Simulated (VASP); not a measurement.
Write the native input for VASP 6.6.1 that does the following.

* Task: single point
* Functional: PBE
* Dispersion: D3(BJ)
* Potentials or basis: VASP PAW PBE potentials, release 64 (B, N)
* Cutoff: 600 eV
* k mesh: 18 × 18 × 6
* Occupations: gaussian, width 0.02 eV
* Spin: no spin polarisation
* Dipole correction: no
* Further INCAR settings: ALGO = Normal; EDIFF = 1e-06; NBANDS = 16

The structure of BN lies in POSCAR:

```
BN
1.0
    2.4751711945      0.0000000000      0.0000000000
   -1.2375855973      2.1435611332      0.0000000000
    0.0000000000      0.0000000000      5.3415478800
B N
2 2
Direct
    0.3333333333      0.6666666667      0.2500000000
    0.6666666667      0.3333333333      0.7500000000
    0.3333333333      0.6666666667      0.7500000000
    0.6666666667      0.3333333333      0.2500000000
```

These files were run (other wordings do the same):

INCAR

```
SYSTEM = BN
PREC = Accurate ; ENCUT = 600
EDIFF = 1E-6 ; ISMEAR = 0
SIGMA = 0.02 ; LREAL = .FALSE.
LASPH = .TRUE. ; NELM = 120
ALGO = Normal ; ISIF = 2
LWAVE = .FALSE. ; LCHARG = .TRUE.
GGA = PE ; IVDW = 12
LELF = .TRUE. ; LVHAR = .TRUE.
NBANDS = 16 ; GGA_COMPAT = .FALSE.
```

KPOINTS

```
regular mesh
0
G
  18 18 6
  0 0 0
```

Potentials or basis: VASP PAW PBE potentials, release 64 (B, N).

Command:

```bash
$ cat potpaw_PBE.64/B/POTCAR potpaw_PBE.64/N/POTCAR > POTCAR
$ mpirun -np 1 vasp_std > vasp.out
```

Results of the run:

The pressure is 18.6 GPa and the band gap on the k mesh is 3.96 eV (least direct gap 4.35 eV). The dispersion energy per atom is -0.185 eV.

Caveat: the cell stands under pressure.

It took 92 s on 1 thread of Intel Xeon 8481C, with other jobs on the host, peak memory 0.21 GiB.
